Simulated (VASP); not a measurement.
# GaSb in VASP: further runs

Runs on GaSb. Level: PBE+D3(BJ). Tasks: single point.

Everything below comes from runs of VASP 6.6.1. Logs are shortened: lines on timing, memory, paths and dates and some standing lists are left out, and cuts for length are marked.

### Step 1. The cell of the first run

The cell holds a slab with vacuum, 4 atoms: a = 4.349 Å, b = 4.349 Å, c = 18.910 Å, α = 90.00°, β = 90.00°, γ = 120.00°.

### Step 2. Single point, PBE+D3(BJ)

Contents of INCAR:

```
ALGO = Normal
DIPOL = 0.5 0.5 0.375
EDIFF = 1E-6
ENCUT = 400
GGA = PE
GGA_COMPAT = F
IDIPOL = 3
ISIF = 2
ISMEAR = 0
IVDW = 12
LASPH = T
LCHARG = T
LDIPOL = T
LELF = T
LREAL = F
LVACPOTAV = T
LVHAR = T
LWAVE = F
NBANDS = 26
NELM = 120
NELMDL = -8
PREC = Accurate
SIGMA = 0.05
```

Contents of KPOINTS:

```
k-points
0
Gamma
  6 6 1
```

Contents of POSCAR:

```
GaSb
1.0
    4.3491655207      0.0000000000      0.0000000000
   -2.1745827604      3.7664878262      0.0000000000
    0.0000000000      0.0000000000     18.9102906451
Ga Sb
2 2
Direct
    0.3333333333      0.6666666667      0.2752546442
    0.6666666667      0.3333333333      0.5119059684
    0.6666666667      0.3333333333      0.2379656709
    0.3333333333      0.6666666667      0.4746169951
```

Potentials or basis: VASP PAW PBE potentials, release 64 (Ga_d, Sb).

Started as:

```console
cat potpaw_PBE.64/Ga_d/POTCAR potpaw_PBE.64/Sb/POTCAR > POTCAR
mpirun -np 1 vasp_std > vasp.out
```

OUTCAR:

```text
EDIFF = 1E-6
   ENCUT = 400
   GGA = PE
   ISIF = 2
   ISMEAR = 0
   IVDW = 12
   LASPH = T
   LREAL = F
   NELM = 120
   NELMDL = -8
   PREC = Accurate
 IVDW          = 12

 ion  position               nearest neighbor table
   1  0.333  0.667  0.275-   3 2.61   3 2.61   3 2.61
   2  0.667  0.333  0.512-   4 2.61   4 2.61   4 2.61
   3  0.667  0.333  0.238-   1 2.61   1 2.61   1 2.61
   4  0.333  0.667  0.475-   2 2.61   2 2.61   2 2.61

  LATTYP: Found a hexagonal cell.
 ALAT       =     4.3491655207
 C/A-ratio  =     4.3480273526

  Lattice vectors:

 A1 = (   4.3491655207,   0.0000000000,   0.0000000000)
 A2 = (  -2.1745827604,   3.7664878262,   0.0000000000)
 A3 = (   0.0000000000,   0.0000000000,  18.9102906451)

Analysis of symmetry for initial positions (statically):
=====================================================================
 Subroutine PRICEL returns:
 Original cell was already a primitive cell.

 Routine SETGRP: Setting up the symmetry group for a
 hexagonal supercell.

 Subroutine GETGRP returns: Found  6 space group operations
 (whereof  6 operations were pure point group operations)
 out of a pool of 24 trial point group operations.

The static configuration has the point symmetry C_3v.

Analysis of symmetry for dynamics (positions and initial velocities):
=====================================================================
 Subroutine PRICEL returns:
 Original cell was already a primitive cell.

 Routine SETGRP: Setting up the symmetry group for a
 hexagonal supercell.

 Subroutine GETGRP returns: Found  6 space group operations
 (whereof  6 operations were pure point group operations)
 out of a pool of 24 trial point group operations.

The dynamic configuration has the point symmetry C_3v.

 Subroutine INISYM returns: Found  6 space group operations
 (whereof  6 operations are pure point group operations),
 and found     1 'primitive' translations

----------------------------------------------------------------------------------------

                                     Primitive cell

  volume of cell :     309.7710

  direct lattice vectors                    reciprocal lattice vectors
     4.349165521  0.000000000  0.000000000     0.229929166  0.132749666  0.000000000
    -2.174582760  3.766487826  0.000000000     0.000000000  0.265499332  0.000000000
     0.000000000  0.000000000 18.910290645     0.000000000  0.000000000  0.052881260

  length of vectors
     4.349165521  4.349165521 18.910290645     0.265499332  0.265499332  0.052881260

  position of ions in fractional coordinates (direct lattice)
     0.333333333  0.666666667  0.275254644
     0.666666667  0.333333333  0.511905968
     0.666666667  0.333333333  0.237965671
     0.333333333  0.666666667  0.474616995

  ion indices of the primitive-cell ions
   primitive index   ion index
                 1           1
                 2           2
                 3           3
                 4           4

----------------------------------------------------------------------------------------

 KPOINTS: k-points

Automatic generation of k-mesh.
 Grid dimensions read from file:
 generate k-points for:    6    6    1

 Generating k-lattice:

  Cartesian coordinates                     Fractional coordinates (reciprocal lattice)
     0.038321528  0.022124944  0.000000000     0.166666667 -0.000000000  0.000000000
     0.000000000  0.044249889  0.000000000     0.000000000  0.166666667  0.000000000
     0.000000000  0.000000000  0.052881260     0.000000000  0.000000000  1.000000000

  Length of vectors
     0.044249889  0.044249889  0.052881260

  Shift w.r.t. Gamma in fractional coordinates (k-lattice)
     0.000000000  0.000000000  0.000000000

 Subroutine IBZKPT returns following result:
 ===========================================

 Found      7 irreducible k-points:

 Following reciprocal coordinates:
            Coordinates               Weight
  0.000000  0.000000  0.000000      1.000000
  0.166667 -0.000000  0.000000      6.000000
  0.333333 -0.000000  0.000000      6.000000
  0.500000 -0.000000  0.000000      3.000000
  0.166667  0.166667  0.000000      6.000000
  0.333333  0.166667  0.000000     12.000000
  0.333333  0.333333  0.000000      2.000000
   k-points           NKPTS =      7   k-points in BZ     NKDIM =      7   number of bands    NBANDS=     26
   number of dos      NEDOS =    301   number of ions     NIONS =      4
   total plane-waves  NPLWV =  98784
   dimension x,y,z NGX =    28 NGY =   28 NGZ =  126
   dimension x,y,z NGXF=    56 NGYF=   56 NGZF=  252
   ions per type =               2   2
   NGX,Y,Z   is equivalent  to a cutoff of  10.70, 10.70, 11.08 a.u.
   NGXF,Y,Z  is equivalent  to a cutoff of  21.41, 21.41, 22.15 a.u.
 SYSTEM =  unknown system
   PREC   = accura    normal or accurate (medium, high low for compatibility)
   ISTART =      0    job   : 0-new  1-cont  2-samecut
   ICHARG =      2    charge: 1-file 2-atom 10-const
   ISPIN  =      1    spin polarized calculation?
   LNONCOLLINEAR =      F non collinear calculations
   LSORBIT =      F    spin-orbit coupling
   LASPH  =      T    aspherical Exc in radial PAW
   ENCUT  =  400.0 eV  29.40 Ry    5.42 a.u.   7.09  7.09 30.84*2*pi/ulx,y,z
   NELM   =    120;   NELMIN=  2; NELMDL= -8     # of ELM steps
   EDIFF  = 0.1E-05   stopping-criterion for ELM
   LREAL  =      F    real-space projection
   EDIFFG = 0.1E-04   stopping-criterion for IOM
   NSW    =      0    number of steps for IOM
   IBRION =     -1    ionic relax: 0-MD 1-quasi-New 2-CG
   NFREE  =      0    steps in history (QN), initial steepest desc. (CG)
   ISIF   =      2    stress and relaxation
   ISYM   =      2    0-nonsym 1-usesym 2-fastsym
   POTIM  = 0.5000    time-step for ionic-motion
   TEBEG  =    0.0;   TEEND  =   0.0 temperature during run
   PSTRESS=    0.0 pullay stress
   NELECT =      36.0000    total number of electrons
   NUPDOWN=      -1.0000    fix difference up-down
   EMIN   =  10.00;   EMAX   =-10.00  energy-range for DOS
   EFERMI =   0.00;   METHOD = LEGACY
   ISMEAR =     0;   SIGMA  =   0.05  broadening in eV -4-tet -1-fermi 0-gaus
   EFERMI_NEDOS =   21; number of points for ismear=-14 and -15
   IALGO  =     38    algorithm
   IMIX   =      4    mixing-type and parameters
     AMIX     =   0.40;   BMIX     =  1.00
     AMIX_MAG =   1.60;   BMIX_MAG =  1.00
  volume/ion in A,a.u.               =      77.44       522.61
  Fermi-wavevector in a.u.,A,eV,Ry     =   0.798906  1.509713  8.683919  0.638250
  Thomas-Fermi vector in A             =   1.905907
   LORBIT       =      0    0 simple, 1 ext, 2 COOP (PROOUT), +10 PAW based schemes
   GGA     = PE    functional components
   LHFCALC =     F    Hartree Fock is set to
   AEXX    =    0.0000 exact exchange contribution
   IVDW    =    12    specifies the selected vdW correction
   LEPSILON=     F    determine dielectric tensor
   LRPA    =     F    only Hartree local field effects (RPA)
 non-spin polarized calculation
 Gauss-broadening in eV      SIGMA  =   0.05
  energy-cutoff  :      400.00
  volume of cell :      309.77
 maximum number of plane-waves:      5661
   NGX = 15   NGY = 15   NGZ = 61

 number of electron      35.9999978 magnetization

 dipolmoment           0.000000      0.000000     -0.124691 electrons x Angstroem

 Free energy of the ion-electron system (eV)
  ---------------------------------------------------
  ext. energy  EPLUGINS =         0.00000000
  ---------------------------------------------------
  free energy    TOTEN  =       -13.23126264 eV

  energy without entropy =      -13.23077644  energy(sigma->0) =      -13.23101954

 E-fermi :  -1.0398     XC(G=0):  -4.2282

 val. band max:       -1.1069203989   @ k =   0.0000   0.0000   0.0000
 cond. band min:      -0.9841983950   @ k =   0.0000   0.0000   0.0000
 fundamental gap:      0.1227220040
 Fermi energy:        -1.0398377325

 k-point     1 :       0.0000    0.0000    0.0000
  band No.  band energies     occupation
      1     -16.5323      2.00000
      2     -16.4774      2.00000
      3     -16.4774      2.00000
      4     -16.4127      2.00000
      5     -16.4127      2.00000
      6     -15.6923      2.00000
[... 18 lines left out ...]
     25       3.0972      0.00000
     26       3.0972      0.00000

 k-point     2 :       0.1667   -0.0000    0.0000
  band No.  band energies     occupation
      1     -16.5278      2.00000
      2     -16.4813      2.00000
      3     -16.4775      2.00000
      4     -16.4152      2.00000
      5     -16.4084      2.00000
      6     -15.6879      2.00000
[... 18 lines left out ...]
     25       3.2611      0.00000
     26       3.2855      0.00000

 k-point     3 :       0.3333   -0.0000    0.0000
  band No.  band energies     occupation
      1     -16.5186      2.00000
      2     -16.4896      2.00000
      3     -16.4780      2.00000
      4     -16.4203      2.00000
      5     -16.3997      2.00000
      6     -15.6790      2.00000
[... 18 lines left out ...]
     25       4.4980      0.00000
     26       4.5536      0.00000

 k-point     4 :       0.5000   -0.0000    0.0000
  band No.  band energies     occupation
      1     -16.5134      2.00000
      2     -16.4943      2.00000
      3     -16.4782      2.00000
      4     -16.4228      2.00000
      5     -16.3953      2.00000
      6     -15.6740      2.00000
[... 18 lines left out ...]
     25       4.7478      0.00000
     26       5.1105      0.00000

 k-point     5 :       0.1667    0.1667    0.0000
  band No.  band energies     occupation
      1     -16.5207      2.00000
      2     -16.4872      2.00000
      3     -16.4783      2.00000
      4     -16.4186      2.00000
      5     -16.4024      2.00000
      6     -15.6810      2.00000
[... 18 lines left out ...]
     25       3.4024      0.00000
     26       4.0628      0.00000

 k-point     6 :       0.3333    0.1667    0.0000
  band No.  band energies     occupation
      1     -16.5120      2.00000
      2     -16.4943      2.00000
      3     -16.4792      2.00000
      4     -16.4220      2.00000
      5     -16.3965      2.00000
      6     -15.6724      2.00000
[... 18 lines left out ...]
     25       4.4956      0.00000
     26       4.8850      0.00000

 k-point     7 :       0.3333    0.3333    0.0000
  band No.  band energies     occupation
      1     -16.5050      2.00000
      2     -16.4996      2.00000
      3     -16.4804      2.00000
      4     -16.4224      2.00000
      5     -16.3957      2.00000
      6     -15.6651      2.00000
[... 18 lines left out ...]
     25       4.7761      0.00000
     26       4.8819      0.00000

------------------------ aborting loop because EDIFF is reached ----------------------------------------

 Edisp (eV)   -0.76635

 E8    (eV) :    -0.3685

  FORCE on cell =-STRESS in cart. coord.  units (eV):
  Direction    XX          YY          ZZ          XY          YZ          ZX
  --------------------------------------------------------------------------------------
  -------------------------------------------------------------------------------------
  Total      -0.07719    -0.07719    -0.86347     0.00000     0.00000     0.00000
  in kB      -0.39922    -0.39922    -4.46597     0.00000     0.00000     0.00000
  external pressure =       -1.75 kB  Pullay stress =        0.00 kB

 VOLUME and BASIS-vectors are now :
 -----------------------------------------------------------------------------
  energy-cutoff  :      400.00
  volume of cell :      309.77
      direct lattice vectors                 reciprocal lattice vectors
     4.349165521  0.000000000  0.000000000     0.229929166  0.132749666  0.000000000
    -2.174582760  3.766487826  0.000000000     0.000000000  0.265499332  0.000000000
     0.000000000  0.000000000 18.910290645     0.000000000  0.000000000  0.052881260

 POSITION                                       TOTAL-FORCE (eV/Angst)
 -----------------------------------------------------------------------------------
     -0.00000      2.51099      5.20515         0.000000      0.000000      0.238580
      2.17458      1.25550      9.68029        -0.000000     -0.000000     -0.018302
      2.17458      1.25550      4.50000         0.000000      0.000000     -0.038731
     -0.00000      2.51099      8.97515         0.000000      0.000000     -0.181547
 -----------------------------------------------------------------------------------
    total drift:                               -0.000002      0.000000     -0.000986

  FREE ENERGIE OF THE ION-ELECTRON SYSTEM (eV)
  ---------------------------------------------------
  free  energy   TOTEN  =       -13.9976152413 eV

  energy  without entropy=      -13.9971290491  energy(sigma->0) =      -13.99737215

 vacuum level on the upper side and lower side of the slab         2.696         4.073
```

Wall time 80 s (1 thread of Intel Xeon 8481C, shared host); peak memory 0.3 GiB.

Results:

```
Free energy                : -13.9976 eV
Largest force              : 0.239 eV/Å
Band gap on the k mesh     : 0.12 eV
Dispersion energy per atom : -0.192 eV
```

Forces on the atoms (eV/Å):
```
Ga   0.000  0.000  0.239
Ga   0.000  0.000 -0.018
Sb   0.000  0.000 -0.039
Sb   0.000  0.000 -0.182
```

Caveat: semilocal functionals underestimate gaps, and a narrow one can read as zero; spin-orbit coupling is left out, which moves the levels of the heavy elements.

### Step 3. Single point, PBE+D3(BJ)

Contents of INCAR:

```
SYSTEM = GaSb
ALGO = Normal
DIPOL = 0.5 0.5 0.368
EDIFF = 1E-6
ENCUT = 400
GGA = PE
GGA_COMPAT = .False.
IDIPOL = 3
ISIF = 2
ISMEAR = 0
IVDW = 12
LASPH = .True.
LCHARG = .False.
LDIPOL = .True.
LREAL = .False.
LWAVE = .False.
NBANDS = 26
NELM = 120
NELMDL = -8
PREC = Accurate
SIGMA = 0.05
```

Contents of KPOINTS:

```
k-points
0
Gamma
  6 6 1
  0 0 0
```

Contents of POSCAR:

```
GaSb
1.0
    4.3491655207      0.0000000000      0.0000000000
   -2.1745827604      3.7664878262      0.0000000000
    0.0000000000      0.0000000000     18.9102906451
Ga Sb
2 2
Direct
    0.3333333333      0.6666666667      0.2752546442
    0.6666666667      0.3333333333      0.4976280281
    0.6666666667      0.3333333333      0.2379656709
    0.3333333333      0.6666666667      0.4603390549
```

Potentials or basis: VASP PAW PBE potentials, release 64 (Ga_d, Sb).

Started as:

```console
cat potpaw_PBE.64/Ga_d/POTCAR potpaw_PBE.64/Sb/POTCAR > POTCAR
mpirun -np 1 vasp_std > vasp.out
```

It took 84 s on 1 thread of Intel Xeon 8481C, shared host; peak memory 0.3 GiB.

Results (log left out):

```yaml
Free_energy: -14.0539 eV
Largest_force: 0.320 eV/Å
Band_gap_on_the_k_mesh: 0.09 eV
Dispersion_energy_per_atom: -0.200 eV
```

Forces in eV/Å, atoms in the order of the input:
```
Ga   0.000  0.000  0.320
Ga   0.000  0.000 -0.026
Sb   0.000  0.000 -0.102
Sb   0.000  0.000 -0.192
```

Levels at points of the mesh, in eV from the valence-band top:
```
           k point  band 15  band 16  band 17  band 18  band 19  band 20  band 21  band 22
(0.00, 0.00, 0.00)    -0.92    -0.92     0.00     0.00     0.09     0.92     2.00     3.28
(0.50, 0.00, 0.00)    -2.26    -1.86    -1.34    -0.37     0.14     1.36     1.64     2.54
```

Caveat: semilocal functionals underestimate gaps, and a narrow one can read as zero; spin-orbit coupling is left out, which moves the levels of the heavy elements.

### Step 4. Single point, PBE+D3(BJ) (layers slid over each other)

Contents of INCAR:

```
SYSTEM = GaSb
  PREC = Accurate
  ENCUT = 400
  EDIFF = 1E-6
  ISMEAR = 0
  SIGMA = 0.05
  LREAL = .FALSE.
  LASPH = .TRUE.
  NELM = 120
  ALGO = Normal
  ISIF = 2
  LWAVE = .FALSE.
  LCHARG = .FALSE.
  LDIPOL = .TRUE.
  IDIPOL = 3
  DIPOL = 0.5 0.5 0.382
  GGA = PE
  IVDW = 12
  NBANDS = 26
  GGA_COMPAT = .FALSE.
  NELMDL = -8
```

Contents of KPOINTS:

```
Automatic mesh
0
G
  6 6 1
  0 0 0
```

Contents of POSCAR:

```
GaSb
1.0
    4.3491655207      0.0000000000      0.0000000000
   -2.1745827604      3.7664878262      0.0000000000
    0.0000000000      0.0000000000     18.9102906451
Ga Sb
2 2
Direct
    0.3333333333      0.6666666667      0.2752546442
    1.0000000000      0.0000000000      0.5251262834
    0.6666666667      0.3333333333      0.2379656709
    0.6666666667      0.3333333333      0.4878373102
```

Started as:

```console
cat potpaw_PBE.64/Ga_d/POTCAR potpaw_PBE.64/Sb/POTCAR > POTCAR
mpirun -np 1 vasp_std > vasp.out
```

It took 65 s on 1 thread of Intel Xeon 8481C, shared host; peak memory 0.3 GiB.

The run converged. Its results:

| Property | Result |
| --- | --- |
| Free energy | -13.9037 eV |
| Largest force | 0.129 eV/Å |
| Band gap on the k mesh | 0.43 eV (least direct gap 0.61 eV) |
| Dispersion energy per atom | -0.185 eV |

Forces in eV/Å, atoms in the order of the input:
```
Ga   0.000  0.000  0.093
Ga   0.000  0.000  0.047
Sb   0.000  0.000 -0.011
Sb   0.000  0.000 -0.129
```

Levels at points of the mesh, in eV from the valence-band top:
```csv
k point,band 16,band 17,band 18,band 19,band 20,band 21
"(0.00, 0.00, 0.00)",-0.48,-0.18,-0.18,0.43,0.75,2.35
"(0.50, 0.00, 0.00)",-1.51,-1.24,-0.64,0.69,1.19,1.80
```

Caveat: the cell differs from its parent crystal (layers slid over each other); semilocal functionals underestimate gaps, and a narrow one can read as zero; spin-orbit coupling is left out, which moves the levels of the heavy elements.

### Step 5. Single point, PBE+D3(BJ)

Contents of INCAR:

```
SYSTEM = GaSb
  ALGO = Normal
  DIPOL = 0.5 0.5 0.389
  EDIFF = 1E-6
  ENCUT = 400
  GGA = PE
  GGA_COMPAT = .FALSE.
  IDIPOL = 3
  ISIF = 2
  ISMEAR = 0
  IVDW = 12
  LASPH = .TRUE.
  LCHARG = .TRUE.
  LDIPOL = .TRUE.
  LELF = .TRUE.
  LREAL = .FALSE.
  LVACPOTAV = .TRUE.
  LVHAR = .TRUE.
  LWAVE = .FALSE.
  NBANDS = 26
  NELM = 120
  NELMDL = -8
  PREC = Accurate
  SIGMA = 0.05
```

Contents of KPOINTS:

```
k-points
0
G
  6 6 1
  0 0 0
```

Contents of POSCAR:

```
GaSb
1.0
    4.3491655207      0.0000000000      0.0000000000
   -2.1745827604      3.7664878262      0.0000000000
    0.0000000000      0.0000000000     18.9102906451
Ga Sb
2 2
Direct
    0.3333333333      0.6666666667      0.2752546442
    0.6666666667      0.3333333333      0.5399330363
    0.6666666667      0.3333333333      0.2379656709
    0.3333333333      0.6666666667      0.5026440630
```

Started as:

```console
cat potpaw_PBE.64/Ga_d/POTCAR potpaw_PBE.64/Sb/POTCAR > POTCAR
mpirun -np 1 vasp_std > vasp.out
```

It took 60 s on 1 thread of Intel Xeon 8481C, shared host; peak memory 0.3 GiB.

The run converged. Its results:

| Property | Result |
| --- | --- |
| Free energy | -13.9053 eV |
| Largest force | 0.139 eV/Å |
| Band gap on the k mesh | 0.22 eV |
| Dispersion energy per atom | -0.177 eV |

Forces in eV/Å, atoms in the order of the input:
```
Ga   0.000  0.000  0.139
Ga   0.000  0.000 -0.011
Sb   0.000  0.000  0.007
Sb   0.000  0.000 -0.135
```

Levels at points of the mesh, in eV from the valence-band top:
| k point | band 16 | band 17 | band 18 | band 19 | band 20 | band 21 |
| --- | --- | --- | --- | --- | --- | --- |
| (0.00, 0.00, 0.00) | -0.71 | 0.00 | 0.00 | 0.22 | 0.92 | 2.13 |
| (0.50, 0.00, 0.00) | -1.39 | -1.34 | -0.53 | 0.48 | 1.37 | 1.60 |

Caveat: semilocal functionals underestimate gaps, and a narrow one can read as zero; spin-orbit coupling is left out, which moves the levels of the heavy elements.

### Step 6. Overview

| cell | gap on the mesh (eV) | largest force (eV/Å) |
| --- | --- | --- |
| as given, atomic positions A | 0.12 | 0.24 |
| as given, atomic positions B | 0.09 | 0.32 |
| as given, atomic positions C | 0.43 | 0.13 |
| as given, atomic positions D | 0.22 | 0.14 |

Alike in all rows: task single point; level PBE+D3(BJ); potentials or basis VASP PAW PBE potentials, release 64 (Ga_d, Sb); no spin polarisation; k mesh 6 × 6 × 1; cutoff (eV) 400; smearing gaussian 0.05 eV.

Caveats: semilocal functionals underestimate gaps, and a narrow one can read as zero; spin-orbit coupling is left out, which moves the levels of the heavy elements.

Total energies depend on the potentials used, so only differences within one code and one set of settings carry meaning.
